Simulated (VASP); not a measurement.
# Si3Br in VASP: further runs

Runs on Si3Br. Level: PBE. Tasks: single point.

All numbers are computed with VASP 6.6.1; they aren't measurements. Logs are shortened: lines on timing, memory, paths and dates and some standing lists are left out, and cuts for length are marked.

## Step 1: The cell of the first run

The typed cell holds 4 atoms: a = 4.842 Å, b = 4.842 Å, c = 5.041 Å, α = 90.00°, β = 90.00°, γ = 120.00°.

The cell was generated, and may not be a known phase.

## Step 2: Single point, PBE

INCAR reads:

```
SYSTEM = Si3Br
ALGO = Normal
EDIFF = 1E-6
ENCUT = 500
GGA = PE
GGA_COMPAT = .False.
ISIF = 2
ISMEAR = 0
LASPH = .True.
LCHARG = .False.
LREAL = .False.
LWAVE = .False.
NBANDS = 18
NELM = 120
PREC = Accurate
SIGMA = 0.2
```

KPOINTS reads:

```
k-points
0
Gamma
  5 5 5
  0 0 0
```

POSCAR reads:

```
Si3Br
1.0
    4.8421230829      0.0000000000      0.0000000000
   -2.4210615414      4.1934015980      0.0000000000
    0.0000000000      0.0000000000      5.0414172673
Si Br
3 1
Direct
    0.1664911227      0.8335088773      0.5000000000
    0.1664911227      0.3329822455      0.5000000000
    0.6670177545      0.8335088773      0.5000000000
    0.6666666667      0.3333333333      0.0000000000
```

Potentials or basis: VASP PAW PBE potentials, release 64 (Si, Br).

On the command line:

```bash
cat potpaw_PBE.64/Si/POTCAR potpaw_PBE.64/Br/POTCAR > POTCAR
mpirun -np 1 vasp_std > vasp.out
```

OUTCAR:

```text
SYSTEM = Si3Br
   EDIFF = 1E-6
   ENCUT = 500
   GGA = PE
   ISIF = 2
   ISMEAR = 0
   LASPH = .True.
   LREAL = .False.
   NELM = 120
   PREC = Accurate

 ion  position               nearest neighbor table
   1  0.166  0.834  0.500-   2 2.42   3 2.42   2 2.42   3 2.42
   2  0.166  0.333  0.500-   1 2.42   3 2.42   1 2.42   3 2.42
   3  0.667  0.834  0.500-   2 2.42   1 2.42   2 2.42   1 2.42
   4  0.667  0.333  0.000-

  LATTYP: Found a hexagonal cell.
 ALAT       =     4.8421230829
 C/A-ratio  =     1.0411584301

  Lattice vectors:

 A1 = (   4.8421230829,   0.0000000000,   0.0000000000)
 A2 = (  -2.4210615414,   4.1934015980,   0.0000000000)
 A3 = (   0.0000000000,   0.0000000000,   5.0414172673)

Analysis of symmetry for initial positions (statically):
=====================================================================
 Subroutine PRICEL returns:
 Original cell was already a primitive cell.

 Routine SETGRP: Setting up the symmetry group for a
 hexagonal supercell.

 Subroutine GETGRP returns: Found 12 space group operations
 (whereof 12 operations were pure point group operations)
 out of a pool of 24 trial point group operations.

The static configuration has the point symmetry D_3h.

Analysis of symmetry for dynamics (positions and initial velocities):
=====================================================================
 Subroutine PRICEL returns:
 Original cell was already a primitive cell.

 Routine SETGRP: Setting up the symmetry group for a
 hexagonal supercell.

 Subroutine GETGRP returns: Found 12 space group operations
 (whereof 12 operations were pure point group operations)
 out of a pool of 24 trial point group operations.

The dynamic configuration has the point symmetry D_3h.

 Subroutine INISYM returns: Found 12 space group operations
 (whereof 12 operations are pure point group operations),
 and found     1 'primitive' translations

----------------------------------------------------------------------------------------

                                     Primitive cell

  volume of cell :     102.3658

  direct lattice vectors                    reciprocal lattice vectors
     4.842123083  0.000000000  0.000000000     0.206520979  0.119234943  0.000000000
    -2.421061541  4.193401598  0.000000000     0.000000000  0.238469886  0.000000000
     0.000000000  0.000000000  5.041417267     0.000000000  0.000000000  0.198356920

  length of vectors
     4.842123083  4.842123083  5.041417267     0.238469886  0.238469886  0.198356920

  position of ions in fractional coordinates (direct lattice)
     0.166491123  0.833508877  0.500000000
     0.166491123  0.332982245  0.500000000
     0.667017755  0.833508877  0.500000000
     0.666666667  0.333333333  0.000000000

  ion indices of the primitive-cell ions
   primitive index   ion index
                 1           1
                 2           2
                 3           3
                 4           4

----------------------------------------------------------------------------------------

 KPOINTS: k-points

Automatic generation of k-mesh.
 Grid dimensions read from file:
 generate k-points for:    5    5    5

 Generating k-lattice:

  Cartesian coordinates                     Fractional coordinates (reciprocal lattice)
     0.041304196  0.023846989  0.000000000     0.200000000  0.000000000  0.000000000
     0.000000000  0.047693977  0.000000000     0.000000000  0.200000000  0.000000000
     0.000000000  0.000000000  0.039671384     0.000000000  0.000000000  0.200000000

  Length of vectors
     0.047693977  0.047693977  0.039671384

  Shift w.r.t. Gamma in fractional coordinates (k-lattice)
     0.000000000  0.000000000  0.000000000

 Subroutine IBZKPT returns following result:
 ===========================================

 Found     15 irreducible k-points:

 Following reciprocal coordinates:
            Coordinates               Weight
  0.000000  0.000000  0.000000      1.000000
  0.200000  0.000000  0.000000      6.000000
  0.400000  0.000000  0.000000      6.000000
  0.200000  0.200000  0.000000      6.000000
  0.400000  0.200000  0.000000      6.000000
  0.000000  0.000000  0.200000      2.000000
  0.200000  0.000000  0.200000     12.000000
  0.400000  0.000000  0.200000     12.000000
  0.200000  0.200000  0.200000     12.000000
  0.400000  0.200000  0.200000     12.000000
  0.000000  0.000000  0.400000      2.000000
  0.200000  0.000000  0.400000     12.000000
  0.400000  0.000000  0.400000     12.000000
  0.200000  0.200000  0.400000     12.000000
  0.400000  0.200000  0.400000     12.000000
   k-points           NKPTS =     15   k-points in BZ     NKDIM =     15   number of bands    NBANDS=     18
   number of dos      NEDOS =    301   number of ions     NIONS =      4
   total plane-waves  NPLWV =  51840
   dimension x,y,z NGX =    36 NGY =   36 NGZ =   40
   dimension x,y,z NGXF=    72 NGYF=   72 NGZF=   80
   ions per type =               3   1
   NGX,Y,Z   is equivalent  to a cutoff of  12.36, 12.36, 13.19 a.u.
   NGXF,Y,Z  is equivalent  to a cutoff of  24.72, 24.72, 26.38 a.u.
 SYSTEM =  Si3Br
   PREC   = accura    normal or accurate (medium, high low for compatibility)
   ISTART =      0    job   : 0-new  1-cont  2-samecut
   ICHARG =      2    charge: 1-file 2-atom 10-const
   ISPIN  =      1    spin polarized calculation?
   LNONCOLLINEAR =      F non collinear calculations
   LSORBIT =      F    spin-orbit coupling
   LASPH  =      T    aspherical Exc in radial PAW
   ENCUT  =  500.0 eV  36.75 Ry    6.06 a.u.   8.83  8.83  9.19*2*pi/ulx,y,z
   NELM   =    120;   NELMIN=  2; NELMDL= -5     # of ELM steps
   EDIFF  = 0.1E-05   stopping-criterion for ELM
   LREAL  =      F    real-space projection
   EDIFFG = 0.1E-04   stopping-criterion for IOM
   NSW    =      0    number of steps for IOM
   IBRION =     -1    ionic relax: 0-MD 1-quasi-New 2-CG
   NFREE  =      0    steps in history (QN), initial steepest desc. (CG)
   ISIF   =      2    stress and relaxation
   ISYM   =      2    0-nonsym 1-usesym 2-fastsym
   POTIM  = 0.5000    time-step for ionic-motion
   TEBEG  =    0.0;   TEEND  =   0.0 temperature during run
   PSTRESS=    0.0 pullay stress
   NELECT =      19.0000    total number of electrons
   NUPDOWN=      -1.0000    fix difference up-down
   EMIN   =  10.00;   EMAX   =-10.00  energy-range for DOS
   EFERMI =   0.00;   METHOD = LEGACY
   ISMEAR =     0;   SIGMA  =   0.20  broadening in eV -4-tet -1-fermi 0-gaus
   EFERMI_NEDOS =   21; number of points for ismear=-14 and -15
   IALGO  =     38    algorithm
   IMIX   =      4    mixing-type and parameters
     AMIX     =   0.40;   BMIX     =  1.00
     AMIX_MAG =   1.60;   BMIX_MAG =  1.00
  volume/ion in A,a.u.               =      25.59       172.70
  Fermi-wavevector in a.u.,A,eV,Ry     =   0.933844  1.764710 11.865163  0.872065
  Thomas-Fermi vector in A             =   2.060588
   LORBIT       =      0    0 simple, 1 ext, 2 COOP (PROOUT), +10 PAW based schemes
   GGA     = PE    functional components
   LHFCALC =     F    Hartree Fock is set to
   AEXX    =    0.0000 exact exchange contribution
   IVDW    =     0    specifies the selected vdW correction
   LEPSILON=     F    determine dielectric tensor
   LRPA    =     F    only Hartree local field effects (RPA)
 non-spin polarized calculation
 Gauss-broadening in eV      SIGMA  =   0.20
  energy-cutoff  :      500.00
  volume of cell :      102.37
 maximum number of plane-waves:      2616
 NGX is ok and might be reduce to    36

 number of electron      19.0000000 magnetization

 Free energy of the ion-electron system (eV)
  ---------------------------------------------------
  ext. energy  EPLUGINS =         0.00000000
  ---------------------------------------------------
  free energy    TOTEN  =       -15.06493782 eV

  energy without entropy =      -15.01834211  energy(sigma->0) =      -15.04163996

 E-fermi :   3.1335     XC(G=0):  -8.6207

 val. band max:        3.0977663620   @ k =   0.2000   0.2000   0.2000
 cond. band min:       3.1510196190   @ k =   0.2000   0.0000   0.2000
 fundamental gap:      0.0532532570
 Fermi energy:         3.1335155388

 k-point     1 :       0.0000    0.0000    0.0000
  band No.  band energies     occupation
      1     -11.1711      2.00000
      2      -7.7492      2.00000
      3      -2.2225      2.00000
      4      -0.7052      2.00000
      5      -0.1688      2.00000
      6      -0.1688      2.00000
[... 10 lines left out ...]
     17       9.7607      0.00000
     18       9.7607      0.00000

 k-point     2 :       0.2000    0.0000    0.0000
  band No.  band energies     occupation
      1     -11.1302      2.00000
      2      -7.5421      2.00000
      3      -3.5079      2.00000
      4      -1.1273      2.00000
      5      -0.4533      2.00000
      6      -0.3929      2.00000
[... 10 lines left out ...]
     17      10.6508      0.00000
     18      10.7409      0.00000

 k-point     3 :       0.4000    0.0000    0.0000
  band No.  band energies     occupation
      1     -11.0641      2.00000
      2      -6.9794      2.00000
      3      -5.0650      2.00000
      4      -1.7086      2.00000
      5      -0.2417      2.00000
      6       0.1692      2.00000
[... 10 lines left out ...]
     17      10.2953      0.00000
     18      10.8206      0.00000

 k-point     4 :       0.2000    0.2000    0.0000
  band No.  band energies     occupation
      1     -11.0771      2.00000
      2      -7.1285      2.00000
      3      -4.7286      2.00000
      4      -1.9199      2.00000
      5      -0.0027      2.00000
      6       0.1570      2.00000
[... 186 lines left out ...]
      4      -1.4039      2.00000
      5      -1.0444      2.00000
      6      -0.4147      2.00000
[... 10 lines left out ...]
     17      10.7493      0.00000
     18      11.1355      0.00000

 k-point    14 :       0.2000    0.2000    0.4000
  band No.  band energies     occupation
      1     -11.0245      2.00000
      2      -7.1886      2.00000
      3      -4.6536      2.00000
      4      -2.2252      2.00000
      5      -0.2611      2.00000
      6       0.4892      2.00000
[... 10 lines left out ...]
     17      10.4910      0.00000
     18      10.9743      0.00000

 k-point    15 :       0.4000    0.2000    0.4000
  band No.  band energies     occupation
      1     -11.0074      2.00000
      2      -6.4753      2.00000
      3      -5.6656      2.00000
      4      -2.7310      2.00000
      5      -0.3329      2.00000
      6       0.2873      2.00000
[... 10 lines left out ...]
     17      10.4106      0.00000
     18      11.9078      0.00000

------------------------ aborting loop because EDIFF is reached ----------------------------------------

  FORCE on cell =-STRESS in cart. coord.  units (eV):
  Direction    XX          YY          ZZ          XY          YZ          ZX
  --------------------------------------------------------------------------------------
  -------------------------------------------------------------------------------------
  Total        0.1252423      0.1252423      0.3697805      0.0000000      0.0000000      0.0000000
  in kB        1.9602289      1.9602289      5.7876147      0.0000000      0.0000000      0.0000000
  external PRESSURE =       3.2360242 kB  Pullay stress =       0.0000000 kB

 VOLUME and BASIS-vectors are now :
 -----------------------------------------------------------------------------
  energy-cutoff  :      500.00
  volume of cell :      102.37
      direct lattice vectors                 reciprocal lattice vectors
     4.842123083  0.000000000  0.000000000     0.206520979  0.119234943  0.000000000
    -2.421061541  4.193401598  0.000000000     0.000000000  0.238469886  0.000000000
     0.000000000  0.000000000  5.041417267     0.000000000  0.000000000  0.198356920

 POSITION                                       TOTAL-FORCE (eV/Angst)
 -----------------------------------------------------------------------------------
     -1.21181      3.49524      2.52071         0.018306     -0.010569     -0.000000
     -0.00000      1.39633      2.52071         0.000000      0.021138      0.000000
      1.21181      3.49524      2.52071        -0.018306     -0.010569     -0.000000
      2.42106      1.39780      0.00000         0.000000     -0.000000     -0.000000
 -----------------------------------------------------------------------------------
    total drift:                               -0.000000      0.000000      0.000000

  FREE ENERGIE OF THE ION-ELECTRON SYSTEM (eV)
  ---------------------------------------------------
  free  energy   TOTEN  =       -15.0649378169 eV

  energy  without entropy=      -15.0183421124  energy(sigma->0) =      -15.04163996
```

Run time: 24 s. Hardware: 1 thread of Intel Xeon (Emerald Rapids), shared host; peak memory 0.21 GiB.

Results:

```yaml
Free_energy: -15.0649 eV
Pressure: 0.3 GPa
Largest_force: 0.021 eV/Å
Band_gap_on_the_k_mesh: zero (an odd number of electrons rules out a gap without spin polarisation)
```

Forces in eV/Å, atoms in the order of the input:
```
Si   0.018 -0.011  0.000
Si   0.000  0.021  0.000
Si  -0.018 -0.011  0.000
Br   0.000  0.000  0.000
```

Levels at points of the mesh, in eV from the Fermi level:
| k point | band 8 | band 9 | band 10 | band 11 | band 12 | band 13 |
| --- | --- | --- | --- | --- | --- | --- |
| (0.00, 0.00, 0.00) | -2.99 | -0.49 | -0.49 | 0.07 | 3.11 | 3.68 |

Caveat: an odd number of electrons without spin polarisation forces a metal; a magnetic or distorted state may lie lower.

## Step 3: Single point, PBE

This run uses another cell than the first one, of 18.87 Å³/atom.

INCAR reads:

```
PREC     = Accurate       # precision mode
ENCUT    = 500            # plane-wave cutoff, eV
EDIFF    = 1E-6           # SCF threshold, eV
ISMEAR   = 0              # smearing method
SIGMA    = 0.2            # smearing width, eV
LREAL    = F              # projectors in reciprocal space
LASPH    = T              # aspherical terms in the spheres
NELM     = 120            # most SCF steps
ALGO     = Normal         # electronic algorithm
ISIF     = 2              # what is computed and relaxed
LWAVE    = F              # write WAVECAR
LCHARG   = T              # write CHGCAR
GGA      = PE             # functional
LELF     = T              # ELF
LVHAR    = T            
NBANDS   = 18             # bands
GGA_COMPAT= F
```

KPOINTS reads:

```
regular mesh
0
Gamma
  5 5 5
```

POSCAR reads:

```
Si3Br
1.0
    5.7562164232      0.0000000033      0.0000000000
   -2.8781082145      4.9850296505      0.0000000000
    0.0000000000      0.0000000000      2.6304172960
Si Br
3 1
Direct
    0.5000000000      0.0000000000      0.0000000000
    0.0000000000      0.5000000000      0.0000000000
    0.5000000000      0.5000000000      0.0000000000
    0.0000000000      0.0000000000      0.0000000000
```

Potentials or basis: VASP PAW PBE potentials, release 64 (Si, Br).

On the command line:

```bash
cat potpaw_PBE.64/Si/POTCAR potpaw_PBE.64/Br/POTCAR > POTCAR
mpirun -np 1 vasp_std > vasp.out
```

Run time: 16 s. Hardware: 1 thread of Intel Xeon (Emerald Rapids), shared host; peak memory 0.18 GiB.

The run converged. Its results:

* Free energy: -15.0870 eV
* Pressure: 0.2 GPa
* Band gap on the k mesh: zero (an odd number of electrons rules out a gap without spin polarisation)

Stress tensor (GPa, compression positive):
```
0.04 0.00 0.00
0.00 0.04 0.00
0.00 0.00 0.58
```

Levels at points of the mesh, in eV from the Fermi level:
```
           k point  band 5  band 6  band 7  band 8  band 9  band 10  band 11  band 12  band 13  band 14
(0.00, 0.00, 0.00)   -7.40   -7.40   -5.40    0.72    0.72     0.75     3.57     5.12     5.89     5.89
```

Caveat: the k points lie up to 0.48 Å⁻¹ apart, too coarse for converged energies and pressures of a metal; an odd number of electrons without spin polarisation forces a metal; a magnetic or distorted state may lie lower.

## Step 4: Single point, PBE

INCAR reads:

```
PREC = Accurate
ENCUT = 500
EDIFF = 1E-6
ISMEAR = 0
SIGMA = 0.2
LREAL = False
LASPH = True
NELM = 120
ALGO = Normal
ISIF = 2
LWAVE = False
LCHARG = False
GGA = PE
NBANDS = 29
GGA_COMPAT = False
```

KPOINTS reads:

```
Automatic mesh
0
Gamma
  4 4 2
```

POSCAR reads:

```
Si3Br
1.0
    4.8340198233     -0.0000000026      0.0000000000
   -2.4170099094      4.1863839706      0.0000000000
    0.0000000000      0.0000000000      9.9983917456
Si Br
6 2
Direct
    0.3333333333      0.6666666667      0.5000000000
    0.6666666667      0.3333333333      0.5000000000
    0.0000000000      0.0000000000      0.6164235815
    0.0000000000      0.0000000000      0.3835764185
    0.0000000000      0.0000000000      0.8827737911
    0.0000000000      0.0000000000      0.1172262089
    0.3333333333      0.6666666667      0.0000000000
    0.6666666667      0.3333333333      0.0000000000
```

On the command line:

```bash
cat potpaw_PBE.64/Si/POTCAR potpaw_PBE.64/Br/POTCAR > POTCAR
mpirun -np 1 vasp_std > vasp.out
```

Wall time 66 s (1 thread of Intel Xeon 8481C, shared host); peak memory 0.3 GiB.

Results (log left out):

| Quantity | Value |
| --- | --- |
| Free energy | -28.6066 eV |
| Pressure | 0.0 GPa |
| Largest force | 0.016 eV/Å |
| Band gap on the k mesh | zero (bands 19 and 20 overlap by 0.81 eV) |

Forces in eV/Å, atoms in the order of the input:
```
Si   0.000  0.000  0.000
Si   0.000  0.000  0.000
Si   0.000  0.000  0.016
Si   0.000  0.000 -0.016
Si   0.000  0.000 -0.010
Si   0.000  0.000  0.010
Br   0.000  0.000  0.000
Br   0.000  0.000  0.000
```

Levels at points of the mesh, in eV from the Fermi level:
```tsv
k point	band 16	band 17	band 18	band 19	band 20	band 21	band 22	band 23
(0.00, 0.00, 0.00)	-2.43	-2.23	-2.06	-2.06	0.46	0.46	0.81	2.00
(0.50, 0.00, 0.00)	-2.16	-0.96	-0.14	0.26	0.85	0.91	1.83	2.20
(0.00, 0.00, 0.50)	-2.22	-2.06	-2.06	-1.75	-0.10	1.10	1.10	1.22
(0.50, 0.00, 0.50)	-0.96	-0.79	-0.53	0.27	0.42	0.86	1.03	1.27
```

Caveat: the k points lie up to 0.38 Å⁻¹ apart, too coarse for converged energies and pressures of a metal.

## Step 5: Overview

```tsv
cell	k mesh	gap on the mesh (eV)	pressure (GPa)	largest force (eV/Å)
a = 4.842, b = 4.842, c = 5.041 Å, angles 90.0, 90.0, 120.0°, 4 atoms, atomic positions A	5 × 5 × 5	none	0.3	0.02
a = 5.756, b = 5.756, c = 2.630 Å, angles 90.0, 90.0, 120.0°, 4 atoms, atomic positions B	5 × 5 × 5	none	0.2	-
a = 4.834, b = 4.834, c = 9.998 Å, angles 90.0, 90.0, 120.0°, 8 atoms, atomic positions C	4 × 4 × 2	none	0.0	0.02
```

Alike in all rows: task single point; level PBE; potentials or basis VASP PAW PBE potentials, release 64 (Si, Br); no spin polarisation; cutoff (eV) 500; smearing gaussian 0.2 eV.

Caveats: some runs use coarse meshes; an odd number of electrons without spin polarisation forces a metal (at least some runs); a magnetic or distorted state may lie lower (at least some runs).

Absolute energies hang on the potentials; compare differences alone.

The gap in the log of VASP goes by the Fermi energy; the results here count the filled bands.